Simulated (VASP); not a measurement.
# Zr2Ge2W (P6/mmm) in VASP: notebook

The runs below take Zr2Ge2W through single point, with PBE.

Program: VASP 6.6.1. These are calculated values, not measurements. Logs are shortened: lines on timing, memory, paths and dates and some standing lists are left out, and cuts for length are marked.

## 1. The cell of the first run

Symmetry: P6/mmm, No. 191, hexagonal system. The conventional cell has a = 3.872 Å, b = 3.872 Å, c = 7.429 Å, α = 90.00°, β = 90.00°, γ = 120.00°. Within 2.5 Å of Zr (site symmetry 6mm) lie 1 W at 1.92 Å. Ge (site symmetry -6m2) has 3 Ge at 2.24 Å and 6 Zr at 2.87 Å within 3.0 Å. Within 2.5 Å of W (site symmetry 6/mmm) lie 2 Zr at 1.92 Å.

The cell was generated, and may not be a known phase.

## 2. Single point, PBE

Contents of INCAR:

```
  PREC = Accurate
  ENCUT = 520
  EDIFF = 1E-6
  ISMEAR = 0
  SIGMA = 0.1
  LREAL = F
  LASPH = T
  NELM = 60
  ALGO = Normal
  ISIF = 2
  LWAVE = F
  LCHARG = F
  GGA = PE
  NBANDS = 41
```

Contents of KPOINTS:

```
Automatic mesh
0
Gamma
  6 6 4
```

Contents of POSCAR:

```
Zr2Ge2W
1.0
    3.8715551300      0.0000000000      0.0000000000
   -1.9357775700      3.3528651000      0.0000000000
    0.0000000000      0.0000000000      7.4289080100
Zr Ge W
2 2 1
Direct
    0.0000000000      0.0000000000      0.2578266500
    0.0000000000      0.0000000000      0.7421733500
    0.3333333300      0.6666666700      0.5000000000
    0.6666666700      0.3333333300      0.5000000000
    0.0000000000      0.0000000000      0.0000000000
```

Potentials or basis: VASP PAW PBE potentials, release 64 (Zr_sv, Ge_d, W_sv).

Started as:

```sh
cat potpaw_PBE.64/Zr_sv/POTCAR potpaw_PBE.64/Ge_d/POTCAR potpaw_PBE.64/W_sv/POTCAR > POTCAR
mpirun -np 1 vasp_std > vasp.out
```

OUTCAR:

```text
PREC = Accurate
   ENCUT = 520
   EDIFF = 1E-6
   ISMEAR = 0
   LREAL = F
   LASPH = T
   NELM = 60
   ISIF = 2
   GGA = PE

 ion  position               nearest neighbor table
   1  0.000  0.000  0.258-   5 1.92   4 2.87   3 2.87   4 2.87   3 2.87   4 2.87   3 2.87   2 3.60
                             2 3.83
   2  0.000  0.000  0.742-   5 1.92   4 2.87   3 2.87   4 2.87   3 2.87   4 2.87   3 2.87   1 3.60
                             1 3.83
   3  0.333  0.667  0.500-   4 2.24   4 2.24   4 2.24   1 2.87   2 2.87   2 2.87   1 2.87   2 2.87
                             1 2.87
   4  0.667  0.333  0.500-   3 2.24   3 2.24   3 2.24   1 2.87   2 2.87   1 2.87   2 2.87   1 2.87
                             2 2.87
   5  0.000  0.000  0.000-   1 1.92   2 1.92

  LATTYP: Found a hexagonal cell.
 ALAT       =     3.8715551300
 C/A-ratio  =     1.9188434003

  Lattice vectors:

 A1 = (   3.8715551300,   0.0000000000,   0.0000000000)
 A2 = (  -1.9357775700,   3.3528651000,   0.0000000000)
 A3 = (   0.0000000000,   0.0000000000,   7.4289080100)

Analysis of symmetry for initial positions (statically):
=====================================================================
 Subroutine PRICEL returns:
 Original cell was already a primitive cell.

 Routine SETGRP: Setting up the symmetry group for a
 hexagonal supercell.

 Subroutine GETGRP returns: Found 24 space group operations
 (whereof 24 operations were pure point group operations)
 out of a pool of 24 trial point group operations.

The static configuration has the point symmetry D_6h.

Analysis of symmetry for dynamics (positions and initial velocities):
=====================================================================
 Subroutine PRICEL returns:
 Original cell was already a primitive cell.

 Routine SETGRP: Setting up the symmetry group for a
 hexagonal supercell.

 Subroutine GETGRP returns: Found 24 space group operations
 (whereof 24 operations were pure point group operations)
 out of a pool of 24 trial point group operations.

The dynamic configuration has the point symmetry D_6h.

 Subroutine INISYM returns: Found 24 space group operations
 (whereof 24 operations are pure point group operations),
 and found     1 'primitive' translations

----------------------------------------------------------------------------------------

                                     Primitive cell

  volume of cell :      96.4332

  direct lattice vectors                    reciprocal lattice vectors
     3.871555130  0.000000000  0.000000000     0.258294139  0.149126191  0.000000000
    -1.935777570  3.352865100  0.000000000     0.000000000  0.298252381  0.000000000
     0.000000000  0.000000000  7.428908010     0.000000000  0.000000000  0.134609286

  length of vectors
     3.871555130  3.871555137  7.428908010     0.298252382  0.298252381  0.134609286

  position of ions in fractional coordinates (direct lattice)
     0.000000000  0.000000000  0.257826650
     0.000000000  0.000000000  0.742173350
     0.333333330  0.666666670  0.500000000
     0.666666670  0.333333330  0.500000000
     0.000000000  0.000000000  0.000000000

  ion indices of the primitive-cell ions
   primitive index   ion index
                 1           1
                 2           2
                 3           3
                 4           4
                 5           5

----------------------------------------------------------------------------------------

 KPOINTS: Automatic mesh

Automatic generation of k-mesh.
 Grid dimensions read from file:
 generate k-points for:    6    6    4

 Generating k-lattice:

  Cartesian coordinates                     Fractional coordinates (reciprocal lattice)
     0.043049023  0.024854365  0.000000000     0.166666667  0.000000000  0.000000000
     0.000000000  0.049708730  0.000000000     0.000000000  0.166666667  0.000000000
     0.000000000  0.000000000  0.033652321     0.000000000  0.000000000  0.250000000

  Length of vectors
     0.049708730  0.049708730  0.033652321

  Shift w.r.t. Gamma in fractional coordinates (k-lattice)
     0.000000000  0.000000000  0.000000000

 Subroutine IBZKPT returns following result:
 ===========================================

 Found     21 irreducible k-points:

 Following reciprocal coordinates:
            Coordinates               Weight
  0.000000  0.000000  0.000000      1.000000
  0.166667 -0.000000  0.000000      6.000000
  0.333333  0.000000  0.000000      6.000000
  0.500000  0.000000  0.000000      3.000000
  0.166667  0.166667  0.000000      6.000000
  0.333333  0.166667  0.000000     12.000000
[... 13 lines left out ...]
  0.333333  0.166667  0.500000     12.000000
  0.333333  0.333333  0.500000      2.000000
   k-points           NKPTS =     21   k-points in BZ     NKDIM =     21   number of bands    NBANDS=     41
   number of dos      NEDOS =    301   number of ions     NIONS =      5
   total plane-waves  NPLWV =  50400
   dimension x,y,z NGX =    30 NGY =   30 NGZ =   56
   dimension x,y,z NGXF=    60 NGYF=   60 NGZF=  112
   ions per type =               2   2   1
   NGX,Y,Z   is equivalent  to a cutoff of  12.88, 12.88, 12.53 a.u.
   NGXF,Y,Z  is equivalent  to a cutoff of  25.76, 25.76, 25.06 a.u.
 SYSTEM =  unknown system
   PREC   = accura    normal or accurate (medium, high low for compatibility)
   ISTART =      0    job   : 0-new  1-cont  2-samecut
   ICHARG =      2    charge: 1-file 2-atom 10-const
   ISPIN  =      1    spin polarized calculation?
   LNONCOLLINEAR =      F non collinear calculations
   LSORBIT =      F    spin-orbit coupling
   LASPH  =      T    aspherical Exc in radial PAW
   ENCUT  =  520.0 eV  38.22 Ry    6.18 a.u.   7.20  7.20 13.81*2*pi/ulx,y,z
   NELM   =     60;   NELMIN=  2; NELMDL= -5     # of ELM steps
   EDIFF  = 0.1E-05   stopping-criterion for ELM
   LREAL  =      F    real-space projection
   EDIFFG = 0.1E-04   stopping-criterion for IOM
   NSW    =      0    number of steps for IOM
   IBRION =     -1    ionic relax: 0-MD 1-quasi-New 2-CG
   NFREE  =      0    steps in history (QN), initial steepest desc. (CG)
   ISIF   =      2    stress and relaxation
   ISYM   =      2    0-nonsym 1-usesym 2-fastsym
   POTIM  = 0.5000    time-step for ionic-motion
   TEBEG  =    0.0;   TEEND  =   0.0 temperature during run
   PSTRESS=    0.0 pullay stress
   NELECT =      66.0000    total number of electrons
   NUPDOWN=      -1.0000    fix difference up-down
   EMIN   =  10.00;   EMAX   =-10.00  energy-range for DOS
   EFERMI =   0.00;   METHOD = LEGACY
   ISMEAR =     0;   SIGMA  =   0.10  broadening in eV -4-tet -1-fermi 0-gaus
   EFERMI_NEDOS =   21; number of points for ismear=-14 and -15
   IALGO  =     38    algorithm
   IMIX   =      4    mixing-type and parameters
     AMIX     =   0.40;   BMIX     =  1.00
     AMIX_MAG =   1.60;   BMIX_MAG =  1.00
  volume/ion in A,a.u.               =      19.29       130.15
  Fermi-wavevector in a.u.,A,eV,Ry     =   1.442715  2.726337 28.319540  2.081427
  Thomas-Fermi vector in A             =   2.561204
   LORBIT       =      0    0 simple, 1 ext, 2 COOP (PROOUT), +10 PAW based schemes
   GGA     = PE    functional components
   LHFCALC =     F    Hartree Fock is set to
   AEXX    =    0.0000 exact exchange contribution
   IVDW    =     0    specifies the selected vdW correction
   LEPSILON=     F    determine dielectric tensor
   LRPA    =     F    only Hartree local field effects (RPA)
 non-spin polarized calculation
 Gauss-broadening in eV      SIGMA  =   0.10
  energy-cutoff  :      520.00
  volume of cell :       96.43
 maximum number of plane-waves:      2616
 NGX is ok and might be reduce to    30

 number of electron      65.9999981 magnetization

 Free energy of the ion-electron system (eV)
  ---------------------------------------------------
  ext. energy  EPLUGINS =         0.00000000
  ---------------------------------------------------
  free energy    TOTEN  =       -25.45011544 eV

  energy without entropy =      -25.43073559  energy(sigma->0) =      -25.44042551

 E-fermi :   8.8060     XC(G=0): -11.4024

 val. band max:        8.7142655273   @ k =   0.1667  -0.0000   0.0000
 cond. band min:       8.8297738916   @ k =   0.3333   0.1667   0.2500
 fundamental gap:      0.1155083643
 Fermi energy:         8.8059892612

 k-point     1 :       0.0000    0.0000    0.0000
  band No.  band energies     occupation
      1     -64.9173      2.00000
      2     -40.7377      2.00000
      3     -40.0527      2.00000
      4     -30.9984      2.00000
      5     -28.9818      2.00000
      6     -28.9818      2.00000
[... 33 lines left out ...]
     40      12.6290      0.00000
     41      12.6292      0.00000

 k-point     2 :       0.1667   -0.0000    0.0000
  band No.  band energies     occupation
      1     -64.9171      2.00000
      2     -40.7358      2.00000
      3     -40.0505      2.00000
      4     -30.9974      2.00000
      5     -28.9894      2.00000
      6     -28.9838      2.00000
[... 33 lines left out ...]
     40      12.3205      0.00000
     41      12.6568      0.00000

 k-point     3 :       0.3333    0.0000    0.0000
  band No.  band energies     occupation
      1     -64.9168      2.00000
      2     -40.7319      2.00000
      3     -40.0462      2.00000
      4     -30.9955      2.00000
      5     -29.0045      2.00000
      6     -28.9878      2.00000
[... 33 lines left out ...]
     40      12.4326      0.00000
     41      12.8615      0.00000

 k-point     4 :       0.5000    0.0000    0.0000
  band No.  band energies     occupation
      1     -64.9166      2.00000
      2     -40.7300      2.00000
      3     -40.0441      2.00000
      4     -30.9945      2.00000
      5     -29.0120      2.00000
      6     -28.9897      2.00000
[... 693 lines left out ...]
     40      11.9650      0.00000
     41      11.9924      0.00000

 k-point    20 :       0.3333    0.1667    0.5000
  band No.  band energies     occupation
      1     -64.9166      2.00000
      2     -40.7345      2.00000
      3     -40.0382      2.00000
      4     -31.0011      2.00000
      5     -29.0083      2.00000
      6     -28.9935      2.00000
[... 33 lines left out ...]
     40      12.1221      0.00000
     41      13.2888      0.00000

 k-point    21 :       0.3333    0.3333    0.5000
  band No.  band energies     occupation
      1     -64.9166      2.00000
      2     -40.7335      2.00000
      3     -40.0372      2.00000
      4     -31.0006      2.00000
      5     -29.0033      2.00000
      6     -29.0033      2.00000
[... 33 lines left out ...]
     40      12.7018      0.00000
     41      12.9690      0.00000

------------------------ aborting loop because EDIFF is reached ----------------------------------------

  FORCE on cell =-STRESS in cart. coord.  units (eV):
  Direction    XX          YY          ZZ          XY          YZ          ZX
  --------------------------------------------------------------------------------------
  -------------------------------------------------------------------------------------
  Total        7.6610235      7.6610235     79.1032899     -0.0000000     -0.0000000      0.0000000
  in kB      127.2831356    127.2831360   1314.2519183     -0.0000002     -0.0000000      0.0000000
  external PRESSURE =     522.9393966 kB  Pullay stress =       0.0000000 kB

 VOLUME and BASIS-vectors are now :
 -----------------------------------------------------------------------------
  energy-cutoff  :      520.00
  volume of cell :       96.43
      direct lattice vectors                 reciprocal lattice vectors
     3.871555130  0.000000000  0.000000000     0.258294139  0.149126191  0.000000000
    -1.935777570  3.352865100  0.000000000     0.000000000  0.298252381  0.000000000
     0.000000000  0.000000000  7.428908010     0.000000000  0.000000000  0.134609286

 POSITION                                       TOTAL-FORCE (eV/Angst)
 -----------------------------------------------------------------------------------
      0.00000      0.00000      1.91537        -0.000000      0.000000     18.480193
      0.00000      0.00000      5.51354        -0.000000      0.000000    -18.480193
     -0.00000      2.23524      3.71445         0.000000     -0.000000      0.000000
      1.93578      1.11762      3.71445        -0.000000      0.000000      0.000000
      0.00000      0.00000      0.00000        -0.000000     -0.000000      0.000000
 -----------------------------------------------------------------------------------
    total drift:                                0.000000      0.000000      0.000000

  FREE ENERGIE OF THE ION-ELECTRON SYSTEM (eV)
  ---------------------------------------------------
  free  energy   TOTEN  =       -25.4501154428 eV

  energy  without entropy=      -25.4307355866  energy(sigma->0) =      -25.44042551
```

Wall time 2.2 min (1 thread of Intel Xeon 8259CL, shared host); peak memory 0.27 GiB.

Results:

| Quantity | Value |
| --- | --- |
| Free energy | -25.4501 eV |
| Pressure | 52.3 GPa |
| Largest force | 18.480 eV/Å |
| Band gap on the k mesh | zero (bands 33 and 34 overlap by 2.09 eV) |

Forces on the atoms (eV/Å):
```
Zr    0.000   0.000  18.480
Zr    0.000   0.000 -18.480
Ge    0.000   0.000   0.000
Ge    0.000   0.000   0.000
W     0.000   0.000   0.000
```

Caveat: atoms lie so close that the PAW spheres overlap strongly, which falsifies energies and pressures; the stress differs along the axes, from 13 to 131 GPa; spin-orbit coupling is left out, which moves the levels of the heavy elements; forces of over 1 eV/Å act on the atoms, so gaps and moduli don't describe the material at rest.

## 3. Single point, PBE

This run uses another cell than the first one, of 23.55 Å³/atom.

Contents of INCAR:

```
PREC = Accurate
ENCUT = 520
EDIFF = 1E-6
ISMEAR = 0
SIGMA = 0.1
LREAL = False
LASPH = True
NELM = 100
ALGO = Fast
ISIF = 2
LWAVE = False
LCHARG = False
GGA = PE
NBANDS = 41
```

KPOINTS is that of step 2.

Contents of POSCAR:

```
Zr2Ge2W
1.0
    3.9781488587      0.0000000030      0.0000000000
   -1.9890744319      3.4451779702      0.0000000000
    0.0000000000      0.0000000000      8.5916519998
Zr Ge W
2 2 1
Direct
    0.0000000000      0.0000000000      0.2889488923
    0.0000000000      0.0000000000      0.7110511077
    0.3333333333      0.6666666667      0.5000000000
    0.6666666667      0.3333333333      0.5000000000
    0.0000000000      0.0000000000      0.0000000000
```

Potentials or basis: VASP PAW PBE potentials, release 64 (Zr_sv, Ge_d, W_sv).

Started as:

```sh
cat potpaw_PBE.64/Zr_sv/POTCAR potpaw_PBE.64/Ge_d/POTCAR potpaw_PBE.64/W_sv/POTCAR > POTCAR
mpirun -np 1 vasp_std > vasp.out
```

Run time: 8 min. Hardware: 1 thread of Intel Xeon 8259CL, shared host; peak memory 0.3 GiB.

Results (log left out):

* Free energy: -33.6993 eV
* Pressure: 0.2 GPa
* Largest force: 0.042 eV/Å
* Band gap on the k mesh: zero (bands 33 and 34 overlap by 1.15 eV)

Forces on the atoms (eV/Å):
```
Zr   0.000  0.000  0.042
Zr   0.000  0.000 -0.042
Ge   0.000  0.000  0.000
Ge   0.000  0.000  0.000
W    0.000  0.000  0.000
```

Stress tensor (GPa, compression positive):
```
-0.01  0.00  0.00
 0.00 -0.01  0.00
 0.00  0.00  0.52
```

Levels at points of the mesh, in eV from the Fermi level:
| k point | band 30 | band 31 | band 32 | band 33 | band 34 | band 35 | band 36 | band 37 |
| --- | --- | --- | --- | --- | --- | --- | --- | --- |
| (0.00, 0.00, 0.00) | -0.97 | -0.97 | -0.84 | -0.84 | 0.02 | 0.02 | 0.06 | 0.39 |
| (0.50, 0.00, 0.00) | -1.80 | -1.10 | -0.78 | -0.31 | 1.14 | 1.57 | 2.16 | 2.21 |
| (0.00, 0.00, 0.50) | -1.62 | -1.58 | -1.48 | -0.30 | -0.30 | 0.60 | 0.80 | 0.80 |
| (0.50, 0.00, 0.50) | -1.81 | -0.92 | -0.74 | -0.73 | 1.05 | 1.07 | 1.18 | 1.67 |

Caveat: spin-orbit coupling is left out, which moves the levels of the heavy elements.

The gap in the log of VASP goes by the Fermi energy; the results here count the filled bands.